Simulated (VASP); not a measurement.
Set up this calculation in VASP 6.6.1, as the native input.

- Task: single point
- Functional: PBEsol
- Potentials or basis: VASP PAW PBE potentials, release 64 (Mn_pv)
- Cutoff: 520 eV
- k mesh: 28 × 28 × 28
- Occupations: gaussian, width 0.1 eV
- Spin: no spin polarisation
- Dipole correction: no
- Further INCAR settings: ALGO = Fast; EDIFF = 1e-07; NBANDS = 12

The structure of Mn lies in POSCAR:

```
Mn
1.0
   -1.3744546688      1.3744546688      1.3744546688
    1.3744546688     -1.3744546688      1.3744546688
    1.3744546688      1.3744546688     -1.3744546688
Mn
1
Direct
    0.0000000000      0.0000000000      0.0000000000
```

The input as run:

INCAR

```
ALGO = Fast
EDIFF = 1E-7
ENCUT = 520
GGA = PS
ISIF = 2
ISMEAR = 0
LASPH = True
LCHARG = False
LREAL = False
LWAVE = False
NBANDS = 12
NELM = 100
PREC = Accurate
SIGMA = 0.1
```

KPOINTS

```
k-points
0
Gamma
  28 28 28
```

Potentials or basis: VASP PAW PBE potentials, release 64 (Mn_pv).

Run with:

```sh
$ cat potpaw_PBE.64/Mn_pv/POTCAR > POTCAR
$ mpirun -np 1 vasp_std > vasp.out
```

It gave:

```json
{
  "Pressure": "-0.1 GPa"
}
```

Caveat: the PAW data sets were made with another functional, which shifts forces and pressure a little; the run has no spin polarisation.

Run time: 46 s on 1 thread of Intel(R) Xeon(R) 6975P-C (Granite Rapids) (shared host), peak memory 0.19 GiB.
